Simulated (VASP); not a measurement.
# TaN (Fm-3m) in VASP: single point with PBEsol

Aim: the single point of TaN with PBEsol.

All numbers are computed with VASP 6.6.1; they aren't measurements. Logs are shortened: lines on timing, memory, paths and dates and some standing lists are left out, and cuts for length are marked.

**1. The cell of the first run**

Symmetry: Fm-3m, No. 225, cubic system. The conventional cell has a = 4.378 Å, b = 4.378 Å, c = 4.378 Å, α = 90.00°, β = 90.00°, γ = 90.00°. Within 2.9 Å of Ta (site symmetry m-3m) lie 6 N at 2.19 Å. Within 2.9 Å of N (site symmetry m-3m) lie 6 Ta at 2.19 Å.

**2. Single point, PBEsol**

Contents of INCAR:

```
SYSTEM = TaN
ALGO = Normal ; EDIFF = 1E-6
ENCUT = 600 ; GGA = PS
GGA_COMPAT = .FALSE. ; ISIF = 2
ISMEAR = 0 ; LASPH = .TRUE.
LCHARG = .FALSE. ; LREAL = .FALSE.
LWAVE = .FALSE. ; NBANDS = 15
NELM = 120 ; PREC = Accurate
SIGMA = 0.1
```

Contents of KPOINTS:

```
k-points
0
G
  8 8 8
  0 0 0
```

Contents of POSCAR:

```
TaN
1.0
    0.0000000000      2.1890869177      2.1890869177
    2.1890869177      0.0000000000      2.1890869177
    2.1890869177      2.1890869177      0.0000000000
Ta N
1 1
Direct
    0.5000000000      0.5000000000      0.5000000000
    0.0000000000      0.0000000000      0.0000000000
```

Potentials or basis: VASP PAW PBE potentials, release 64 (Ta_pv, N).

Command:

```
$ cat potpaw_PBE.64/Ta_pv/POTCAR potpaw_PBE.64/N/POTCAR > POTCAR
$ mpirun -np 1 vasp_std > vasp.out
```

OUTCAR:

```text
SYSTEM = TaN
   EDIFF = 1E-6
   ENCUT = 600
   GGA = PS
   ISIF = 2
   ISMEAR = 0
   LASPH = .TRUE.
   LREAL = .FALSE.
   NELM = 120
   PREC = Accurate

 ion  position               nearest neighbor table
   1  0.500  0.500  0.500-   2 2.19   2 2.19   2 2.19   2 2.19   2 2.19   2 2.19
   2  0.000  0.000  0.000-   1 2.19   1 2.19   1 2.19   1 2.19   1 2.19   1 2.19

  LATTYP: Found a face centered cubic cell.
 ALAT       =     4.3781738354

  Lattice vectors:

 A1 = (   0.0000000000,   2.1890869177,   2.1890869177)
 A2 = (   2.1890869177,   0.0000000000,   2.1890869177)
 A3 = (   2.1890869177,   2.1890869177,   0.0000000000)

Analysis of symmetry for initial positions (statically):
=====================================================================
 Subroutine PRICEL returns:
 Original cell was already a primitive cell.

 Routine SETGRP: Setting up the symmetry group for a
 face centered cubic supercell.

 Subroutine GETGRP returns: Found 48 space group operations
 (whereof 48 operations were pure point group operations)
 out of a pool of 48 trial point group operations.

The static configuration has the point symmetry O_h .

Analysis of symmetry for dynamics (positions and initial velocities):
=====================================================================
 Subroutine PRICEL returns:
 Original cell was already a primitive cell.

 Routine SETGRP: Setting up the symmetry group for a
 face centered cubic supercell.

 Subroutine GETGRP returns: Found 48 space group operations
 (whereof 48 operations were pure point group operations)
 out of a pool of 48 trial point group operations.

The dynamic configuration has the point symmetry O_h .

 Subroutine INISYM returns: Found 48 space group operations
 (whereof 48 operations are pure point group operations),
 and found     1 'primitive' translations

----------------------------------------------------------------------------------------

                                     Primitive cell

  volume of cell :      20.9807

  direct lattice vectors                    reciprocal lattice vectors
     0.000000000  2.189086918  2.189086918    -0.228405732  0.228405732  0.228405732
     2.189086918  0.000000000  2.189086918     0.228405732 -0.228405732  0.228405732
     2.189086918  2.189086918  0.000000000     0.228405732  0.228405732 -0.228405732

  length of vectors
     3.095836408  3.095836408  3.095836408     0.395610333  0.395610333  0.395610333

  position of ions in fractional coordinates (direct lattice)
     0.500000000  0.500000000  0.500000000
     0.000000000  0.000000000  0.000000000

  ion indices of the primitive-cell ions
   primitive index   ion index
                 1           1
                 2           2

----------------------------------------------------------------------------------------

 KPOINTS: k-points

Automatic generation of k-mesh.
 Grid dimensions read from file:
 generate k-points for:    8    8    8

 Generating k-lattice:

  Cartesian coordinates                     Fractional coordinates (reciprocal lattice)
    -0.028550717  0.028550717  0.028550717     0.125000000  0.000000000  0.000000000
     0.028550717 -0.028550717  0.028550717     0.000000000  0.125000000  0.000000000
     0.028550717  0.028550717 -0.028550717     0.000000000  0.000000000  0.125000000

  Length of vectors
     0.049451292  0.049451292  0.049451292

  Shift w.r.t. Gamma in fractional coordinates (k-lattice)
     0.000000000  0.000000000  0.000000000

 Subroutine IBZKPT returns following result:
 ===========================================

 Found     29 irreducible k-points:

 Following reciprocal coordinates:
            Coordinates               Weight
  0.000000  0.000000  0.000000      1.000000
  0.125000  0.000000  0.000000      8.000000
  0.250000  0.000000  0.000000      8.000000
  0.375000  0.000000  0.000000      8.000000
  0.500000  0.000000  0.000000      4.000000
  0.125000  0.125000  0.000000      6.000000
[... 16 lines left out ...]
  0.500000  0.250000  0.125000     48.000000
 -0.375000  0.250000  0.125000     24.000000
 [... further k-points ...]
   k-points           NKPTS =     29   k-points in BZ     NKDIM =     29   number of bands    NBANDS=     15
   number of dos      NEDOS =    301   number of ions     NIONS =      2
   total plane-waves  NPLWV =  21952
   dimension x,y,z NGX =    28 NGY =   28 NGZ =   28
   dimension x,y,z NGXF=    56 NGYF=   56 NGZF=   56
   ions per type =               1   1
   NGX,Y,Z   is equivalent  to a cutoff of  15.04, 15.04, 15.04 a.u.
   NGXF,Y,Z  is equivalent  to a cutoff of  30.07, 30.07, 30.07 a.u.
 SYSTEM =  TaN
   PREC   = accura    normal or accurate (medium, high low for compatibility)
   ISTART =      0    job   : 0-new  1-cont  2-samecut
   ICHARG =      2    charge: 1-file 2-atom 10-const
   ISPIN  =      1    spin polarized calculation?
   LNONCOLLINEAR =      F non collinear calculations
   LSORBIT =      F    spin-orbit coupling
   LASPH  =      T    aspherical Exc in radial PAW
   ENCUT  =  600.0 eV  44.10 Ry    6.64 a.u.   6.18  6.18  6.18*2*pi/ulx,y,z
   NELM   =    120;   NELMIN=  2; NELMDL= -5     # of ELM steps
   EDIFF  = 0.1E-05   stopping-criterion for ELM
   LREAL  =      F    real-space projection
   EDIFFG = 0.1E-04   stopping-criterion for IOM
   NSW    =      0    number of steps for IOM
   IBRION =     -1    ionic relax: 0-MD 1-quasi-New 2-CG
   NFREE  =      0    steps in history (QN), initial steepest desc. (CG)
   ISIF   =      2    stress and relaxation
   ISYM   =      2    0-nonsym 1-usesym 2-fastsym
   POTIM  = 0.5000    time-step for ionic-motion
   TEBEG  =    0.0;   TEEND  =   0.0 temperature during run
   PSTRESS=    0.0 pullay stress
   NELECT =      16.0000    total number of electrons
   NUPDOWN=      -1.0000    fix difference up-down
   EMIN   =  10.00;   EMAX   =-10.00  energy-range for DOS
   EFERMI =   0.00;   METHOD = LEGACY
   ISMEAR =     0;   SIGMA  =   0.10  broadening in eV -4-tet -1-fermi 0-gaus
   EFERMI_NEDOS =   21; number of points for ismear=-14 and -15
   IALGO  =     38    algorithm
   IMIX   =      4    mixing-type and parameters
     AMIX     =   0.40;   BMIX     =  1.00
     AMIX_MAG =   1.60;   BMIX_MAG =  1.00
  volume/ion in A,a.u.               =      10.49        70.79
  Fermi-wavevector in a.u.,A,eV,Ry     =   1.495691  2.826446 30.437470  2.237091
  Thomas-Fermi vector in A             =   2.607803
   LORBIT       =      0    0 simple, 1 ext, 2 COOP (PROOUT), +10 PAW based schemes
   GGA     = PS    functional components
   LHFCALC =     F    Hartree Fock is set to
   AEXX    =    0.0000 exact exchange contribution
   IVDW    =     0    specifies the selected vdW correction
   LEPSILON=     F    determine dielectric tensor
   LRPA    =     F    only Hartree local field effects (RPA)
 non-spin polarized calculation
 Gauss-broadening in eV      SIGMA  =   0.10
  energy-cutoff  :      600.00
  volume of cell :       20.98
 maximum number of plane-waves:       725
 NGX is ok and might be reduce to    28

 number of electron      16.0000000 magnetization

 Free energy of the ion-electron system (eV)
  ---------------------------------------------------
  ext. energy  EPLUGINS =         0.00000000
  ---------------------------------------------------
  free energy    TOTEN  =       -23.19013621 eV

  energy without entropy =      -23.18688451  energy(sigma->0) =      -23.18851036

 E-fermi :   9.5815     XC(G=0): -13.6617

 val. band max:        9.5623085008   @ k =   0.0000   0.0000   0.0000
 cond. band min:       9.7408102732   @ k =   0.5000   0.1250   0.0000
 fundamental gap:      0.1785017724
 Fermi energy:         9.5814716286

 k-point     1 :       0.0000    0.0000    0.0000
  band No.  band energies     occupation
      1     -26.1420      2.00000
      2     -26.1420      2.00000
      3     -26.1420      2.00000
      4      -9.3871      2.00000
      5       5.7004      2.00000
      6       5.7004      2.00000
      7       5.7004      2.00000
      8       7.3648      2.00000
      9       7.3648      2.00000
     10       7.3648      2.00000
     11       9.5623      1.21362
     12       9.5623      1.21361
     13      11.1898      0.00000
     14      18.9082      0.00000
     15      21.9373      0.00000

 k-point     2 :       0.1250    0.0000    0.0000
  band No.  band energies     occupation
      1     -26.2848      2.00000
      2     -26.1550      2.00000
      3     -26.1550      2.00000
      4      -9.0022      2.00000
      5       4.1205      2.00000
      6       4.6182      2.00000
      7       4.6182      2.00000
      8       7.9035      2.00000
      9       7.9035      2.00000
     10       7.9527      2.00000
     11      10.9507      0.00000
     12      10.9507      0.00000
     13      12.2230      0.00000
     14      20.0467      0.00000
     15      21.9366      0.00000

 k-point     3 :       0.2500    0.0000    0.0000
  band No.  band energies     occupation
      1     -26.6142      2.00000
      2     -26.1859      2.00000
      3     -26.1859      2.00000
      4      -8.0091      2.00000
      5       1.7924      2.00000
      6       3.1603      2.00000
      7       3.1603      2.00000
      8       8.7448      2.00000
      9       9.1204      2.00000
     10       9.1204      2.00000
     11      13.5183      0.00000
     12      13.5183      0.00000
     13      14.0344      0.00000
     14      21.8868      0.00000
     15      22.0706      0.00000

 k-point     4 :       0.3750    0.0000    0.0000
  band No.  band energies     occupation
      1     -26.9243      2.00000
      2     -26.2166      2.00000
      3     -26.2166      2.00000
      4      -6.8349      2.00000
      5      -0.1392      2.00000
      6       2.1854      2.00000
      7       2.1854      2.00000
      8      10.1347      0.00000
      9      10.6566      0.00000
     10      10.6566      0.00000
     11      14.5313      0.00000
     12      15.9830      0.00000
     13      15.9830      0.00000
     14      21.3779      0.00000
     15      22.0092      0.00000
[... 307 lines left out ...]
 k-point    22 :       0.3750    0.2500    0.1250
  band No.  band energies     occupation
      1     -26.6755      2.00000
      2     -26.3514      2.00000
      3     -26.2347      2.00000
      4      -7.6542      2.00000
      5       1.0051      2.00000
      6       3.0955      2.00000
      7       3.4746      2.00000
      8       7.2820      2.00000
      9      10.8324      0.00000
     10      11.1967      0.00000
     11      11.7464      0.00000
     12      13.9891      0.00000
     13      17.1200      0.00000
     14      21.8932      0.00000
     15      22.6813      0.00000

 k-point    23 :       0.5000    0.2500    0.1250
  band No.  band energies     occupation
      1     -26.8378      2.00000
      2     -26.4368      2.00000
      3     -26.2799      2.00000
      4      -7.0895      2.00000
      5       0.4841      2.00000
      6       2.3930      2.00000
      7       2.8480      2.00000
      8       8.3589      2.00000
      9      11.5038      0.00000
     10      11.7257      0.00000
     11      13.2617      0.00000
     12      15.7527      0.00000
     13      17.8566      0.00000
     14      20.3438      0.00000
     15      21.9661      0.00000

 k-point    24 :      -0.3750    0.2500    0.1250
  band No.  band energies     occupation
      1     -26.9073      2.00000
      2     -26.4595      2.00000
      3     -26.3071      2.00000
      4      -6.8541      2.00000
      5       0.2596      2.00000
      6       2.3649      2.00000
      7       2.4247      2.00000
      8       9.7427      0.02261
      9      10.2054      0.00000
     10      12.2140      0.00000
     11      14.8110      0.00000
     12      16.0028      0.00000
     13      18.0486      0.00000
     14      19.9097      0.00000
     15      21.9606      0.00000

 [... further k-points ...]

------------------------ aborting loop because EDIFF is reached ----------------------------------------

  FORCE on cell =-STRESS in cart. coord.  units (eV):
  Direction    XX          YY          ZZ          XY          YZ          ZX
  --------------------------------------------------------------------------------------
  -------------------------------------------------------------------------------------
  Total        0.0589298      0.0589298      0.0589298      0.0000000      0.0000000      0.0000000
  in kB        4.5001429      4.5001429      4.5001429      0.0000000      0.0000000      0.0000000
  external PRESSURE =       4.5001429 kB  Pullay stress =       0.0000000 kB

 VOLUME and BASIS-vectors are now :
 -----------------------------------------------------------------------------
  energy-cutoff  :      600.00
  volume of cell :       20.98
      direct lattice vectors                 reciprocal lattice vectors
     0.000000000  2.189086918  2.189086918    -0.228405732  0.228405732  0.228405732
     2.189086918  0.000000000  2.189086918     0.228405732 -0.228405732  0.228405732
     2.189086918  2.189086918  0.000000000     0.228405732  0.228405732 -0.228405732

 POSITION                                       TOTAL-FORCE (eV/Angst)
 -----------------------------------------------------------------------------------
      2.18909      2.18909      2.18909         0.000000     -0.000000     -0.000000
      0.00000      0.00000      0.00000        -0.000000      0.000000      0.000000
 -----------------------------------------------------------------------------------
    total drift:                                0.000000      0.000000      0.000000

  FREE ENERGIE OF THE ION-ELECTRON SYSTEM (eV)
  ---------------------------------------------------
  free  energy   TOTEN  =       -23.1901362051 eV

  energy  without entropy=      -23.1868845132  energy(sigma->0) =      -23.18851036
```

It took 17 s on 1 thread of Intel Xeon 8481C, shared host; peak memory 0.16 GiB.

Results:

```
Free energy            : -23.1901 eV
Pressure               : 0.5 GPa
Band gap on the k mesh : zero (bands 8 and 9 overlap by 4.12 eV)
```

Levels at points of the mesh, in eV from the Fermi level:
| k point | band 4 | band 5 | band 6 | band 7 | band 8 | band 9 | band 10 | band 11 | band 12 | band 13 |
| --- | --- | --- | --- | --- | --- | --- | --- | --- | --- | --- |
| (0.00, 0.00, 0.00) | -18.97 | -3.88 | -3.88 | -3.88 | -2.22 | -2.22 | -2.22 | -0.02 | -0.02 | 1.61 |
| (0.50, 0.00, 0.00) | -15.81 | -10.56 | -7.73 | -7.73 | 1.90 | 1.90 | 2.00 | 3.80 | 7.65 | 7.65 |
| (0.50, 0.50, 0.00) | -17.69 | -6.71 | -5.64 | -4.69 | -4.69 | 2.09 | 3.59 | 3.59 | 4.66 | 6.83 |

Caveat: the PAW data sets were made with another functional, which shifts forces and pressure a little; spin-orbit coupling is left out, which moves the levels of the heavy elements.

The gap in the log of VASP goes by the Fermi energy; the results here count the filled bands.